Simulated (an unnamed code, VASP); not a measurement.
## Two plane-wave programs on TaGa2I3

```
Ga Ta I
1.0
     3.77752    6.54285    0.00000
    -3.77752    6.54285    0.00000
     0.00000    0.00000    5.08023
Ga Ta I
2 1 3
Direct
  0.33330 0.33340 0.50000
  0.66660 0.66670 0.50000
  0.00000 0.00000 0.00000
  0.50000 0.50000 0.00000
  0.50000 0.00000 0.00000
  0.00000 0.50000 0.00000
```

Alike in both runs: task single point; functional PBEsol; k mesh 5 × 5 × 7; no spin polarisation.

|  | VASP | unnamed code |
| --- | --- | --- |
| version | VASP 6.6.1 | unnamed code |
| potentials or method | VASP PAW PBE potentials, release 64 (Ga_d, Ta_pv, I) | PAW plane waves |
| plane-wave cutoff (eV) | 500 | 420 |
| occupations | fermi-dirac, width 0.1 eV | fermi-dirac |
| valence electrons in the cell | 58 | 90 |

```tsv
	VASP	unnamed code	unnamed code less VASP
pressure (GPa)	-3.2	-3.2	-0.01
traceless stress, the component that is largest in VASP (GPa)	-0.82	-0.83	-0.005
```

VASP's potentials were made for PBE, not for PBEsol. VASP's potentials hold 58 valence electrons a cell and the unnamed code's 90, so a difference there can come from the potentials and not from the codes. The unnamed code's warnings: structure snapped to symmetry.

Spin-orbit coupling is off throughout.
